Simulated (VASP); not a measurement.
HfSiO4:

```
CELL_PARAMETERS angstrom
-3.28625 3.28625 2.98160
3.28625 -3.28625 2.98160
3.28625 3.28625 -2.98160
ATOMIC_POSITIONS crystal
Hf 0.00000 0.00000 0.00000
Hf 0.75000 0.25000 0.50000
Si 0.50000 0.50000 0.00000
Si 0.25000 0.75000 0.50000
O 0.68020 0.49570 0.81550
O 0.24570 0.93020 0.31550
O 0.68020 0.86470 0.18450
O 0.61470 0.93020 0.68450
O 0.06980 0.38530 0.31550
O 0.50430 0.31980 0.18450
O 0.06980 0.75430 0.68450
O 0.13530 0.31980 0.81550
```

- Program: VASP 6.6.1
- Task: relaxation of cell and atoms
- Functional: PBE
- Potentials or basis: VASP PAW PBE potentials, release 64 (Hf_pv, Si, O)
- Cutoff: 600 eV
- k mesh: 6 × 6 × 6
- Occupations: fermi-dirac, width 0.05 eV
- Spin: no spin polarisation

At the start: pressure 5.5 GPa; volume 10.73 Å³/atom.

Question: Where does the relaxation end?

Answer: Over 9 steps the energy falls by 4.9 meV/atom and the volume is 10.96 Å³/atom (+2.1 %); space group I4_1/amd (No. 141, to 0.1 Å) before and after.

The path:
| step | energy change (eV) | largest force (eV/Å) | pressure (GPa) | volume (Å³) |
| --- | --- | --- | --- | --- |
| 1 | 0.0000 | 0.5263 | 5.52 | 128.80 |
| 2 | 0.1524 | 1.1433 | -8.36 | 135.81 |
| 3 | -0.0567 | 0.1160 | 0.37 | 131.12 |
| 4 | -0.0567 | 0.1049 | 0.46 | 131.07 |
| 5 | -0.0582 | 0.0696 | -0.24 | 131.67 |
| 6 | -0.0585 | 0.0417 | -0.09 | 131.49 |
| 7 | -0.0585 | 0.0407 | -0.05 | 131.47 |
| 8 | -0.0590 | 0.0230 | -0.02 | 131.48 |
| 9 | -0.0592 | 0.0040 | 0.02 | 131.48 |

Final structure:
```
Hf Si O
1.0
    -3.30891    3.30891    3.00215
     3.30891   -3.30891    3.00215
     3.30891    3.30891   -3.00215
Hf Si O
2 2 8
Direct
  0.00000 0.00000 0.00000
  0.75000 0.25000 0.50000
  0.50000 0.50000 0.00000
  0.25000 0.75000 0.50000
  0.68163 0.49687 0.81524
  0.24687 0.93163 0.31524
  0.68163 0.86639 0.18476
  0.61639 0.93163 0.68476
  0.06837 0.38361 0.31524
  0.50313 0.31837 0.18476
  0.06837 0.75313 0.68476
  0.13361 0.31837 0.81524
```

Run time: the PBE cell relaxation behind this (12 atoms in its input) took 22 min of wall time on one MPI rank of Intel Xeon 8259CL. Launch command: `mpirun -np 1 vasp_std > vasp.out`. The host was shared, so the time is rough.
